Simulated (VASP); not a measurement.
Write the native input for VASP 6.6.1 that does the following.

* Task: single point
* Functional: HSE06
* Potentials or basis: VASP PAW PBE potentials, release 64 (Ba_sv, S)
* Cutoff: 520 eV
* k mesh: 6 × 6 × 2
* Occupations: gaussian, width 0.01 eV
* Spin: no spin polarisation
* Dipole correction: no
* Grid for exact exchange (PRECFOCK): Normal
* Further INCAR settings: ALGO = Normal; EDIFF = 1e-06; NBANDS = 24
* Share of exact exchange: 0.25
* Screening parameter: 0.2079 1/Å

The system is BaS.

```
Ba S
1.0
     5.38445    0.00000    0.00000
    -2.69222    4.66307    0.00000
     0.00000    0.00000    6.38170
Ba S
2 2
Direct
  0.33333 0.66667 0.25000
  0.66667 0.33333 0.75000
  0.66667 0.33333 0.25000
  0.33333 0.66667 0.75000
```

The input as run:

POSCAR

```
BaS
1.0
    5.3844481182      0.0000000000      0.0000000000
   -2.6922240591      4.6630688557      0.0000000000
    0.0000000000      0.0000000000      6.3816974491
Ba S
2 2
Direct
    0.3333333333      0.6666666667      0.2500000000
    0.6666666667      0.3333333333      0.7500000000
    0.6666666667      0.3333333333      0.2500000000
    0.3333333333      0.6666666667      0.7500000000
```

INCAR.step1

```
PREC = Accurate
ENCUT = 520
EDIFF = 1E-5
ISMEAR = 0
SIGMA = 0.01
LREAL = False
LASPH = True
NELM = 60
ALGO = Normal
ISIF = 2
LWAVE = True
LCHARG = False
GGA = PE
NBANDS = 24
KPAR = 2
```

INCAR.step2

```
PREC = Accurate
ENCUT = 520
EDIFF = 1E-6
ISMEAR = 0
SIGMA = 0.01
LREAL = False
LASPH = True
NELM = 60
ALGO = Normal
ISIF = 2
LWAVE = False
LCHARG = False
GGA = PE
LHFCALC = True
HFSCREEN = 0.2079
PRECFOCK = Normal
ISTART = 1
NBANDS = 24
KPAR = 2
```

KPOINTS

```
Automatic mesh
0
Gamma
  6 6 2
```

Potentials or basis: VASP PAW PBE potentials, release 64 (Ba_sv, S).

The run is started by

```bash
$ cat potpaw_PBE.64/Ba_sv/POTCAR potpaw_PBE.64/S/POTCAR > POTCAR
$ cp INCAR.step1 INCAR
$ mpirun -np 2 vasp_std > vasp.out
$ cp INCAR.step2 INCAR
$ mpirun -np 2 vasp_std > vasp.out
```

Results of the run:

```yaml
Pressure: 0.3 GPa
Band_gap_on_the_k_mesh: 3.40 eV (least direct gap 3.54 eV)
```

Caveat: the k points lie up to 0.49 Å⁻¹ apart; the PAW data sets were made with another functional, which shifts forces and pressure a little; spin-orbit coupling is left out, which moves the levels of the heavy elements.

Run time: 40 min on 2 MPI ranks on Intel(R) Xeon(R) Platinum 8259CL CPU @ 2.50GHz (Skylake/Cascade Lake), on a shared host, peak memory 0.45 GiB a rank.
